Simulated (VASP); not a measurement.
Set up this calculation in VASP 6.6.1, as the native input.

| Property | Result |
| --- | --- |
| Task | single point |
| Functional | PBE |
| Potentials or basis | VASP PAW PBE potentials, release 64 (Bi_d) |
| Cutoff | 520 eV |
| k mesh | 14 × 14 × 14 |
| Occupations | fermi-dirac, width 0.05 eV |
| Spin | non-collinear spin, zero start, spin-orbit coupling |
| Starting moments | [[0.0, 0.0, 0.0]] μB |
| Dipole correction | no |
| Further INCAR settings | ALGO = Normal; EDIFF = 1e-06; NBANDS = 26 |

The structure of Bi lies in POSCAR:

```
Bi
1.0
    0.0000000000      2.5421915405      2.5421915405
    2.5421915405      0.0000000000      2.5421915405
    2.5421915405      2.5421915405      0.0000000000
Bi
1
Direct
    0.0000000000      0.0000000000      0.0000000000
```

This isn't the form of Bi at room conditions, which is rhombohedral.

The input as run:

INCAR

```
PREC = Accurate
ENCUT = 520
EDIFF = 1E-6
ISMEAR = -1
SIGMA = 0.05
LREAL = False
LASPH = True
NELM = 150
ALGO = Normal
ISIF = 2
LWAVE = False
LCHARG = False
MAGMOM = 0 0 0
LORBIT = 11
LSORBIT = True
GGA_COMPAT = False
LORBMOM = True
GGA = PE
NBANDS = 26
```

KPOINTS

```
regular mesh
0
Gamma
  14 14 14
```

Potentials or basis: VASP PAW PBE potentials, release 64 (Bi_d).

Launch:

```bash
$ cat potpaw_PBE.64/Bi_d/POTCAR > POTCAR
$ mpirun -np 1 vasp_ncl > vasp.out
```

Results of the run:

| Property | Result |
| --- | --- |
| Pressure | -0.3 GPa |
| Net moment | 0.00 μB per cell |
| Valence electrons inside the program's atomic spheres | Bi 12.71 |

Wall time 2.3 min on 1 thread of Intel(R) Xeon(R) Platinum 8259CL CPU @ 2.50GHz (Skylake/Cascade Lake), on a shared host, peak memory 0.32 GiB.
